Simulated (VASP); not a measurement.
# MgS (Fm-3m) in VASP: further runs

Runs on MgS. Level: PBE. Tasks: single point.

Everything below comes from runs of VASP 6.6.1. Logs are shortened: lines on timing, memory, paths and dates and some standing lists are left out, and cuts for length are marked.

## (1) The cell of the first run

Symmetry: Fm-3m, No. 225, cubic system. The conventional cell has a = 5.230 Å, b = 5.230 Å, c = 5.230 Å, α = 90.00°, β = 90.00°, γ = 90.00°. Within 3.4 Å of Mg (site symmetry m-3m) lie 6 S at 2.61 Å. Within 3.4 Å of S (site symmetry m-3m) lie 6 Mg at 2.61 Å.

## (2) Single point, PBE

INCAR reads:

```
PREC = Accurate ; ENCUT = 600
EDIFF = 1E-6 ; ISMEAR = 0
SIGMA = 0.1 ; LREAL = False
LASPH = True ; NELM = 120
ALGO = Normal ; ISIF = 2
LWAVE = False ; LCHARG = True
GGA = PE ; LELF = True
LVHAR = True ; NBANDS = 16
GGA_COMPAT = False
```

KPOINTS reads:

```
Automatic mesh
0
Gamma
  6 6 4
```

POSCAR reads:

```
MgS
1.0
    3.6978439462      0.0000000000      0.0000000000
    0.0000000000      3.6978439462      0.0000000000
    0.0000000000      0.0000000000      5.2295410522
Mg S
2 2
Direct
    0.0000000000      0.0000000000      0.0000000000
    0.5000000000      0.5000000000      0.5000000000
    0.5000000000      0.5000000000      0.0000000000
    0.0000000000      0.0000000000      0.5000000000
```

Potentials or basis: VASP PAW PBE potentials, release 64 (Mg, S).

Run with:

```console
> cat potpaw_PBE.64/Mg/POTCAR potpaw_PBE.64/S/POTCAR > POTCAR
> mpirun -np 1 vasp_std > vasp.out
```

OUTCAR:

```text
PREC = Accurate
   ENCUT = 600
   EDIFF = 1E-6
   ISMEAR = 0
   LREAL = False
   LASPH = True
   NELM = 120
   ISIF = 2
   GGA = PE

 ion  position               nearest neighbor table
   1  0.000  0.000  0.000-   4 2.61   4 2.61   3 2.61   3 2.61   3 2.61   3 2.61
   2  0.500  0.500  0.500-   3 2.61   3 2.61   4 2.61   4 2.61   4 2.61   4 2.61
   3  0.500  0.500  0.000-   2 2.61   2 2.61   1 2.61   1 2.61   1 2.61   1 2.61
   4  0.000  0.000  0.500-   1 2.61   1 2.61   2 2.61   2 2.61   2 2.61   2 2.61

  LATTYP: Found a simple tetragonal cell.
 ALAT       =     3.6978439462
 C/A-ratio  =     1.4142135602

  Lattice vectors:

 A1 = (   3.6978439462,   0.0000000000,   0.0000000000)
 A2 = (   0.0000000000,   3.6978439462,   0.0000000000)
 A3 = (   0.0000000000,   0.0000000000,   5.2295410522)

Analysis of symmetry for initial positions (statically):
=====================================================================
 Subroutine PRICEL returns following result:

  LATTYP: Found a face centered cubic cell.
 ALAT       =     5.2295410562

  Lattice vectors:

 A1 = (  -1.8489219731,  -1.8489219731,  -2.6147705261)
 A2 = (   1.8489219731,  -1.8489219731,  -2.6147705261)
 A3 = (   0.0000000000,  -3.6978439462,  -0.0000000000)

   2 primitive cells build up your supercell.

 Routine SETGRP: Setting up the symmetry group for a
 simple tetragonal supercell.

 Subroutine GETGRP returns: Found 16 space group operations
 (whereof 16 operations were pure point group operations)
 out of a pool of 16 trial point group operations.

The static configuration has the point symmetry D_4h.

Analysis of symmetry for dynamics (positions and initial velocities):
=====================================================================
 Subroutine PRICEL returns following result:

  LATTYP: Found a face centered cubic cell.
 ALAT       =     5.2295410562

  Lattice vectors:

 A1 = (  -1.8489219731,  -1.8489219731,  -2.6147705261)
 A2 = (   1.8489219731,  -1.8489219731,  -2.6147705261)
 A3 = (   0.0000000000,  -3.6978439462,  -0.0000000000)

   2 primitive cells build up your supercell.

 Routine SETGRP: Setting up the symmetry group for a
 simple tetragonal supercell.

 Subroutine GETGRP returns: Found 16 space group operations
 (whereof 16 operations were pure point group operations)
 out of a pool of 16 trial point group operations.

The dynamic configuration has the point symmetry D_4h.

 Subroutine INISYM returns: Found 16 space group operations
 (whereof 16 operations are pure point group operations),
 and found     2 'primitive' translations

----------------------------------------------------------------------------------------

                                     Primitive cell

  volume of cell :      35.7545

  direct lattice vectors                    reciprocal lattice vectors
    -1.848921973 -1.848921973 -2.614770526    -0.270427853  0.000000000 -0.191221369
     1.848921973 -1.848921973 -2.614770526     0.270427853  0.000000000 -0.191221369
     0.000000000 -3.697843946 -0.000000000    -0.000000000 -0.270427853  0.191221369

  length of vectors
     3.697843943  3.697843943  3.697843946     0.331205127  0.331205127  0.331205127

  position of ions in fractional coordinates (direct lattice)
     0.000000000  0.000000000  0.000000000
     0.500000000  0.500000000  0.500000000

  ion indices of the primitive-cell ions
   primitive index   ion index
                 1           1
                 2           4

----------------------------------------------------------------------------------------

 KPOINTS: Automatic mesh

Automatic generation of k-mesh.
 Grid dimensions read from file:
 generate k-points for:    6    6    4

 Generating k-lattice:

  Cartesian coordinates                     Fractional coordinates (reciprocal lattice)
     0.045071309  0.000000000  0.000000000     0.166666667  0.000000000  0.000000000
     0.000000000  0.045071309  0.000000000     0.000000000  0.166666667  0.000000000
     0.000000000  0.000000000  0.047805342     0.000000000  0.000000000  0.250000000

  Length of vectors
     0.045071309  0.045071309  0.047805342

  Shift w.r.t. Gamma in fractional coordinates (k-lattice)
     0.000000000  0.000000000  0.000000000

 Subroutine IBZKPT returns following result:
 ===========================================

 Found     30 irreducible k-points:

 Following reciprocal coordinates:
            Coordinates               Weight
  0.000000  0.000000  0.000000      1.000000
  0.166667  0.000000  0.000000      4.000000
  0.333333  0.000000  0.000000      4.000000
  0.500000  0.000000  0.000000      2.000000
  0.166667  0.166667  0.000000      4.000000
  0.333333  0.166667  0.000000      8.000000
[... 16 lines left out ...]
  0.333333  0.000000  0.500000      4.000000
  0.500000  0.000000  0.500000      2.000000
 [... further k-points ...]
   k-points           NKPTS =     30   k-points in BZ     NKDIM =     30   number of bands    NBANDS=     16
   number of dos      NEDOS =    301   number of ions     NIONS =      4
   total plane-waves  NPLWV =  37800
   dimension x,y,z NGX =    30 NGY =   30 NGZ =   42
   dimension x,y,z NGXF=    60 NGYF=   60 NGZF=   84
   ions per type =               2   2
   NGX,Y,Z   is equivalent  to a cutoff of  13.49, 13.49, 13.35 a.u.
   NGXF,Y,Z  is equivalent  to a cutoff of  26.97, 26.97, 26.70 a.u.
 SYSTEM =  unknown system
   PREC   = accura    normal or accurate (medium, high low for compatibility)
   ISTART =      0    job   : 0-new  1-cont  2-samecut
   ICHARG =      2    charge: 1-file 2-atom 10-const
   ISPIN  =      1    spin polarized calculation?
   LNONCOLLINEAR =      F non collinear calculations
   LSORBIT =      F    spin-orbit coupling
   LASPH  =      T    aspherical Exc in radial PAW
   ENCUT  =  600.0 eV  44.10 Ry    6.64 a.u.   7.39  7.39 10.44*2*pi/ulx,y,z
   NELM   =    120;   NELMIN=  2; NELMDL= -5     # of ELM steps
   EDIFF  = 0.1E-05   stopping-criterion for ELM
   LREAL  =      F    real-space projection
   EDIFFG = 0.1E-04   stopping-criterion for IOM
   NSW    =      0    number of steps for IOM
   IBRION =     -1    ionic relax: 0-MD 1-quasi-New 2-CG
   NFREE  =      0    steps in history (QN), initial steepest desc. (CG)
   ISIF   =      2    stress and relaxation
   ISYM   =      2    0-nonsym 1-usesym 2-fastsym
   POTIM  = 0.5000    time-step for ionic-motion
   TEBEG  =    0.0;   TEEND  =   0.0 temperature during run
   PSTRESS=    0.0 pullay stress
   NELECT =      16.0000    total number of electrons
   NUPDOWN=      -1.0000    fix difference up-down
   EMIN   =  10.00;   EMAX   =-10.00  energy-range for DOS
   EFERMI =   0.00;   METHOD = LEGACY
   ISMEAR =     0;   SIGMA  =   0.10  broadening in eV -4-tet -1-fermi 0-gaus
   EFERMI_NEDOS =   21; number of points for ismear=-14 and -15
   IALGO  =     38    algorithm
   IMIX   =      4    mixing-type and parameters
     AMIX     =   0.40;   BMIX     =  1.00
     AMIX_MAG =   1.60;   BMIX_MAG =  1.00
  volume/ion in A,a.u.               =      17.88       120.64
  Fermi-wavevector in a.u.,A,eV,Ry     =   0.993866  1.878135 13.439427  0.987770
  Thomas-Fermi vector in A             =   2.125778
   LORBIT       =      0    0 simple, 1 ext, 2 COOP (PROOUT), +10 PAW based schemes
   GGA     = PE    functional components
   LHFCALC =     F    Hartree Fock is set to
   AEXX    =    0.0000 exact exchange contribution
   IVDW    =     0    specifies the selected vdW correction
   LEPSILON=     F    determine dielectric tensor
   LRPA    =     F    only Hartree local field effects (RPA)
 non-spin polarized calculation
 Gauss-broadening in eV      SIGMA  =   0.10
  energy-cutoff  :      600.00
  volume of cell :       71.51
 maximum number of plane-waves:      2429
 NGX is ok and might be reduce to    30

 number of electron      16.0000002 magnetization

 Free energy of the ion-electron system (eV)
  ---------------------------------------------------
  ext. energy  EPLUGINS =         0.00000000
  ---------------------------------------------------
  free energy    TOTEN  =       -17.00510513 eV

  energy without entropy =      -17.00510513  energy(sigma->0) =      -17.00510513

 E-fermi :   4.0624     XC(G=0):  -9.6260

 val. band max:        3.5922183111   @ k =   0.0000   0.0000   0.0000
 cond. band min:       6.3340771027   @ k =   0.5000   0.5000   0.0000
 fundamental gap:      2.7418587916
 Fermi energy:         4.0624282751

 k-point     1 :       0.0000    0.0000    0.0000
  band No.  band energies     occupation
      1      -8.9895      2.00000
      2      -7.3629      2.00000
      3      -0.5223      2.00000
      4       1.9435      2.00000
      5       1.9435      2.00000
      6       3.5921      2.00000
[... 8 lines left out ...]
     15      13.9238      0.00000
     16      13.9239      0.00000

 k-point     2 :       0.1667    0.0000    0.0000
  band No.  band energies     occupation
      1      -8.8154      2.00000
      2      -7.3505      2.00000
      3      -0.3010      2.00000
      4       1.0732      2.00000
      5       2.0890      2.00000
      6       2.4996      2.00000
[... 8 lines left out ...]
     15      12.7066      0.00000
     16      13.7069      0.00000

 k-point     3 :       0.3333    0.0000    0.0000
  band No.  band energies     occupation
      1      -8.3514      2.00000
      2      -7.4297      2.00000
      3       0.0288      2.00000
      4       0.3396      2.00000
      5       0.9148      2.00000
      6       2.4117      2.00000
[... 8 lines left out ...]
     15      12.4445      0.00000
     16      12.7128      0.00000
[... 362 lines left out ...]
 k-point    23 :       0.3333    0.0000    0.5000
  band No.  band energies     occupation
      1      -7.8774      2.00000
      2      -7.8774      2.00000
      3      -0.6442      2.00000
      4      -0.6442      2.00000
      5       2.8439      2.00000
      6       2.8439      2.00000
[... 8 lines left out ...]
     15      13.0838      0.00000
     16      13.0838      0.00000

 k-point    24 :       0.5000    0.0000    0.5000
  band No.  band energies     occupation
      1      -7.7223      2.00000
      2      -7.7223      2.00000
      3      -1.1574      2.00000
      4      -1.1574      2.00000
      5       3.0200      2.00000
      6       3.0200      2.00000
[... 8 lines left out ...]
     15      13.5398      0.00000
     16      13.5398      0.00000

 [... further k-points ...]

------------------------ aborting loop because EDIFF is reached ----------------------------------------

  FORCE on cell =-STRESS in cart. coord.  units (eV):
  Direction    XX          YY          ZZ          XY          YZ          ZX
  --------------------------------------------------------------------------------------
  -------------------------------------------------------------------------------------
  Total       -0.1084169     -0.1084169     -0.1260428      0.0000000      0.0000000      0.0000000
  in kB       -2.4291072     -2.4291072     -2.8240215      0.0000000      0.0000000      0.0000000
  external PRESSURE =      -2.5607453 kB  Pullay stress =       0.0000000 kB

 VOLUME and BASIS-vectors are now :
 -----------------------------------------------------------------------------
  energy-cutoff  :      600.00
  volume of cell :       71.51
      direct lattice vectors                 reciprocal lattice vectors
     3.697843946  0.000000000  0.000000000     0.270427853  0.000000000  0.000000000
     0.000000000  3.697843946  0.000000000     0.000000000  0.270427853  0.000000000
     0.000000000  0.000000000  5.229541052     0.000000000  0.000000000  0.191221369

 POSITION                                       TOTAL-FORCE (eV/Angst)
 -----------------------------------------------------------------------------------
      0.00000      0.00000      0.00000         0.000000      0.000000      0.000000
      1.84892      1.84892      2.61477         0.000000     -0.000000     -0.000000
      1.84892      1.84892      0.00000        -0.000000     -0.000000     -0.000000
      0.00000      0.00000      2.61477         0.000000      0.000000      0.000000
 -----------------------------------------------------------------------------------
    total drift:                                0.000000      0.000000      0.000000

  FREE ENERGIE OF THE ION-ELECTRON SYSTEM (eV)
  ---------------------------------------------------
  free  energy   TOTEN  =       -17.0051051326 eV

  energy  without entropy=      -17.0051051326  energy(sigma->0) =      -17.00510513
```

It took 50 s on 1 thread of Intel Xeon 8481C, shared host; peak memory 0.2 GiB.

Results:

* Free energy: -17.0051 eV
* Pressure: -0.3 GPa
* Band gap on the k mesh: 2.74 eV

Levels at points of the mesh, in eV from the valence-band top:
```tsv
k point	band 4	band 5	band 6	band 7	band 8	band 9	band 10	band 11	band 12	band 13
(0.00, 0.00, 0.00)	-1.65	-1.65	0.00	0.00	0.00	2.74	3.59	4.44	7.96	7.96
(0.50, 0.00, 0.00)	-3.64	-2.28	-2.28	-0.61	-0.61	5.66	5.66	7.47	7.47	7.86
(0.50, 0.50, 0.00)	-4.11	-1.65	-1.65	-1.65	-1.65	2.74	2.74	4.44	4.44	11.86
(0.00, 0.00, 0.50)	-2.52	-0.95	-0.95	-0.95	-0.95	4.94	4.94	5.66	5.66	8.12
(0.50, 0.00, 0.50)	-4.75	-0.57	-0.57	-0.57	-0.57	4.53	4.53	6.89	6.89	6.89
(0.50, 0.50, 0.50)	-3.16	-3.16	-3.16	-2.32	-2.32	5.19	5.19	7.93	7.93	7.93
```

A k mesh can miss the band edges.

## (3) Single point, PBE

INCAR reads:

```
ALGO = Normal ; EDIFF = 1E-6
ENCUT = 600 ; GGA = PE
GGA_COMPAT = F ; ISIF = 2
ISMEAR = 0 ; LASPH = T
LCHARG = T ; LELF = T
LREAL = F ; LVHAR = T
LWAVE = F ; NBANDS = 16
NELM = 120 ; PREC = Accurate
SIGMA = 0.02
```

KPOINTS reads:

```
k-points
0
Gamma
  6 6 6
```

POSCAR is that of step 2.

Potentials or basis: VASP PAW PBE potentials, release 64 (Mg, S).

Run with:

```console
> cat potpaw_PBE.64/Mg/POTCAR potpaw_PBE.64/S/POTCAR > POTCAR
> mpirun -np 1 vasp_std > vasp.out
```

Wall time 39 s (1 thread of Intel Xeon 8481C, shared host); peak memory 0.21 GiB.

It converged, with:

- Free energy: -17.0052 eV
- Pressure: -0.3 GPa
- Band gap on the k mesh: 2.74 eV

Levels at points of the mesh, in eV from the valence-band top:
```csv
k point,band 6,band 7,band 8,band 9,band 10,band 11
"(0.00, 0.00, 0.00)",0.00,0.00,0.00,2.74,3.59,4.44
"(0.50, 0.00, 0.00)",-2.28,-0.61,-0.61,5.66,5.66,7.47
"(0.50, 0.50, 0.00)",-1.65,-1.65,-1.65,2.74,2.74,4.44
"(0.00, 0.00, 0.50)",-0.95,-0.95,-0.95,4.94,4.94,5.66
"(0.50, 0.00, 0.50)",-0.57,-0.57,-0.57,4.53,4.53,6.89
"(0.50, 0.50, 0.50)",-3.16,-2.32,-2.32,5.19,5.19,7.93
```

A k mesh can miss the band edges.

## (4) Single point, PBE

INCAR reads:

```
SYSTEM = MgS
  ALGO = Normal
  EDIFF = 1E-6
  ENCUT = 600
  GGA = PE
  GGA_COMPAT = .False.
  ISIF = 2
  ISMEAR = 0
  LASPH = .True.
  LCHARG = .True.
  LELF = .True.
  LREAL = .False.
  LVHAR = .True.
  LWAVE = .False.
  NBANDS = 16
  NELM = 120
  PREC = Accurate
  SIGMA = 0.02
```

KPOINTS reads:

```
k-points
0
Gamma
  6 6 6
  0 0 0
```

POSCAR is that of step 3.

Run with:

```console
> cat potpaw_PBE.64/Mg/POTCAR potpaw_PBE.64/S/POTCAR > POTCAR
> mpirun -np 1 vasp_std > vasp.out
```

Run time: 56 s. Hardware: 1 thread of Intel Xeon (Emerald Rapids), shared host; peak memory 0.21 GiB.

It converged, with:

```
Free energy            : -17.0052 eV
Pressure               : -0.3 GPa
Band gap on the k mesh : 2.74 eV
```

Levels at points of the mesh, in eV from the valence-band top:
```
           k point  band 5  band 6  band 7  band 8  band 9  band 10  band 11  band 12
(0.00, 0.00, 0.00)   -1.65    0.00    0.00    0.00    2.74     3.59     4.44     7.96
(0.50, 0.00, 0.00)   -2.28   -2.28   -0.61   -0.61    5.66     5.66     7.47     7.47
(0.50, 0.50, 0.00)   -1.65   -1.65   -1.65   -1.65    2.74     2.74     4.44     4.44
(0.00, 0.00, 0.50)   -0.95   -0.95   -0.95   -0.95    4.94     4.94     5.66     5.66
(0.50, 0.00, 0.50)   -0.57   -0.57   -0.57   -0.57    4.53     4.53     6.89     6.89
(0.50, 0.50, 0.50)   -3.16   -3.16   -2.32   -2.32    5.19     5.19     7.93     7.93
```

A k mesh can miss the band edges.
